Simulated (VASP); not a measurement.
The system is FeCo3.

```
Fe Co
1.0
     3.53570    0.00000    0.00000
     0.00000    3.53570    0.00000
     0.00000    0.00000    3.53570
Fe Co
1 3
Cartesian
  0.0000 0.0000 0.0000
  1.7679 1.7679 0.0000
  1.7679 0.0000 1.7679
  0.0000 1.7679 1.7679
```

- Program: VASP 6.6.1
- Task: relaxation of cell and atoms
- Functional: PBEsol
- Potentials or basis: VASP PAW PBE potentials, release 64 (Fe, Co)
- Cutoff: 600 eV
- k mesh: 12 × 12 × 12
- Occupations: gaussian, width 0.1 eV
- Spin: no spin polarisation

At the start: pressure -26.1 GPa; volume 11.05 Å³/atom.

Q: How do energy, volume and symmetry change on relaxing?

A: Over 9 steps the energy falls by 110.5 meV/atom and the volume is 9.84 Å³/atom (-11.0 %); space group Pm-3m (No. 221, to 0.1 Å) before and after.

Step by step:
| step | energy change (eV) | largest force (eV/Å) | pressure (GPa) | volume (Å³) |
| --- | --- | --- | --- | --- |
| 1 | 0.0000 | 0.0000 | -26.07 | 44.20 |
| 2 | 0.5839 | 0.0000 | 66.88 | 33.67 |
| 3 | 0.6124 | 0.0000 | 4.91 | 39.54 |
| 4 | -0.4149 | 0.0000 | -5.85 | 40.19 |
| 5 | -0.4367 | 0.0000 | -3.51 | 39.84 |
| 6 | -0.4390 | 0.0000 | -2.68 | 39.71 |
| 7 | -0.4402 | 0.0000 | -2.11 | 39.63 |
| 8 | -0.4420 | 0.0000 | -0.37 | 39.40 |
| 9 | -0.4420 | 0.0000 | 0.01 | 39.35 |

Final structure:
```
Fe Co
1.0
     3.40145    0.00000    0.00000
     0.00000    3.40145    0.00000
     0.00000    0.00000    3.40145
Fe Co
1 3
Direct
  0.00000 0.00000 0.00000
  0.50000 0.50000 0.00000
  0.50000 0.00000 0.50000
  0.00000 0.50000 0.50000
```

Caveat: the PAW data sets were made with another functional, which shifts forces and pressure a little; the run has no spin polarisation.

Timing: the PBEsol cell relaxation behind this (4 atoms in its input) took 5.6 min of wall time on one MPI rank of Intel Xeon 6975P-C (Granite Rapids). Command: `mpirun -np 1 vasp_std > vasp.out`. The host was shared, so the time is rough.
